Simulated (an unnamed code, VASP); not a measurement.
**NaAl2O3: VASP beside the unnamed code**

The input INCAR:

```
  PREC = Accurate
  ENCUT = 600
  EDIFF = 1E-6
  ISMEAR = 0
  SIGMA = 0.1
  LREAL = False
  LASPH = True
  NELM = 200
  ALGO = Normal
  ISIF = 2
  LWAVE = False
  LCHARG = True
  ISPIN = 2
  MAGMOM = 0 0 0 1 1 1
  LORBIT = 11
  GGA = PE
  LELF = True
  LVHAR = True
  NBANDS = 28
  GGA_COMPAT = False
```

File KPOINTS:

```
Automatic mesh
0
Gamma
  4 4 6
```

File POSCAR:

```
NaAl2O3
1.0
    2.9400186089     -4.6234901877      0.0000000000
    2.9400186089      4.6234901877      0.0000000000
   -1.3874156336      0.0000000000      2.6534224565
Na Al O
1 2 3
Direct
    0.0000000000      0.0000000000      0.0000000000
    0.3519093852      0.6480906148      0.0000000000
    0.6480906148      0.3519093852      0.0000000000
    0.5000000000      0.0000000000      0.0000000000
    0.0000000000      0.5000000000      0.0000000000
    0.5000000000      0.5000000000      0.5000000000
```

Input for the unnamed code:

```yaml
crystal:
  lattice:
    - [2.9400186089, -4.6234901877, 0.0]
    - [2.9400186089, 4.6234901877, 0.0]
    - [-1.3874156336, 0.0, 2.6534224565]
  atoms:
    - { symbol: Na, position: [0.0, 0.0, 0.0] }
    - { symbol: Al, position: [0.3519093852, 0.6480906148, 0.0] }
    - { symbol: Al, position: [0.6480906148, 0.3519093852, 0.0] }
    - { symbol: O, position: [0.5, 0.0, 0.0], spin: 1.0 }
    - { symbol: O, position: [0.0, 0.5, 0.0], spin: 1.0 }
    - { symbol: O, position: [0.5, 0.5, 0.5], spin: 1.0 }
basis:
  ecutwfc: 420
kpoints:
  mp_grid: { grid: [4, 4, 6] }
hamiltonian:
  xc: pbe
scf:
  occupations: { method: gaussian, width: 0.1 }
  lower_state_search: "off"
output:
  forces: true
  stress: true
  eigenvalues: true
  populations: true
magnetization:
  spin_polarized: true
```

Change from the starting cell: species swapped into the YB2Ir3 type (C2/m, No. 12).

Alike in both runs: task single point; functional PBE; k mesh 4 × 4 × 6; occupations gaussian, width 0.1 eV; collinear spin.

|  | VASP | unnamed code |
| --- | --- | --- |
| version | VASP 6.6.1 | unnamed code |
| potentials or method | VASP PAW PBE potentials, release 64 (Na_pv, Al, O) | scalar-relativistic, plane waves, PAW |
| plane-wave cutoff (eV) | 600 | 420 |
| valence electrons in the cell | 31 | 33 |

|  | VASP | unnamed code | unnamed code less VASP |
| --- | --- | --- | --- |
| gap on the k mesh at the Fermi level (eV) | none | none | - |
| pressure (GPa) | 1.8 | 2.0 | +0.21 |
| traceless stress, the component that is largest in VASP (GPa) | 3.49 | 3.53 | +0.034 |
| rms of the force components (eV/Å) | 0.032 | 0.027 | -0.0049 |
| net moment per atom (μB) | 0.02 | 0.02 | 0.000 |

Atom by atom the forces differ by 0.005 eV/Å (rms over components). A gap of «none» marks a metal or a gap that the smearing closes. The functional is the same, so the differences come from potentials, cutoffs and numerics. VASP's potentials hold 31 valence electrons a cell and the unnamed code's 33, so a difference there can come from the potentials and not from the codes. The unnamed code's warnings: seeded moment not kept.

The k mesh is coarse, so the values compare programs but aren't converged.

Time and hardware:

- unnamed code: 28 s of wall time on 1 thread of an Arm Neoverse N1, started by `dft run input.yaml --threads 1 --pin off --max-ram 2560MiB --backend cpu --events-out ev --progress --plain --runs-dir out`.

Each run was timed once on a shared host, so it is rough. A time includes anything else that the run computed. The unnamed code was a development build.
